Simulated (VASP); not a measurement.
Runs of VASP 6.6.1 on GaN. The structure is that of space group Fm-3m (No. 225), or close to it. The cells are those of the table. 

```tsv
level	potentials or basis	cell	k mesh	cutoff (eV)	smearing	grid for exact exchange (PRECFOCK)	share of exact exchange	screening parameter	gap on the mesh (eV)	pressure (GPa)
HSE06	VASP PAW PBE potentials, release 64 (Ga_d, N)	a = 3.042 Å, angles 60.0°, 2 atoms	8 × 8 × 8	520	gaussian 0.01 eV	Normal	0.25	0.2079 1/Å	1.49	(b)
HSE06	VASP PAW PBE potentials, release 64 (Ga_d, N)	a = 2.922 Å, angles 60.0°, 2 atoms	8 × 8 × 8	520	gaussian 0.01 eV	Normal	0.25	0.2079 1/Å	2.39	(a)
HSE06	VASP PAW PBE potentials, release 64 (Ga_d, N)	a = 3.071 Å, angles 60.0°, 2 atoms	8 × 8 × 8	520	fermi-dirac 0.02 eV	Normal	0.25	0.2079 1/Å	(c)	-18.3
r2SCAN	VASP PAW PBE potentials, release 64 (Ga_d, N_h)	a = 2.952 Å, angles 60.0°, 2 atoms	10 × 10 × 10	1460	gaussian 0.01 eV	-	-	-	1.39	9.1
```

Alike in all rows: task single point; no spin polarisation.

Task: Fill in the values left out.

Result: (a) 16.7; (b) -13.3; (c) 1.28.

Caveats: the structure was generated, so it needn't be the stable form of GaN; the PAW data sets were made with another functional, which shifts forces and pressure a little; the cell stands under tension (at least some runs); the cell stands under pressure (at least some runs).

A k mesh can miss the band edges, and the runs leave out spin-orbit coupling on Ga.

Wall times with 2 atoms in the input: r2SCAN single point, 3.6 min on one MPI rank of Intel Xeon Platinum 8259CL (Skylake/Cascade Lake); HSE06 single point (3 runs), 29 to 64 min each on 4 MPI ranks of virtual AMD Turin. Launch command of the longest: `mpirun -np 4 vasp_std > vasp.out`. This isn't a like-for-like benchmark. The hosts were shared with other jobs, which can slow a run.
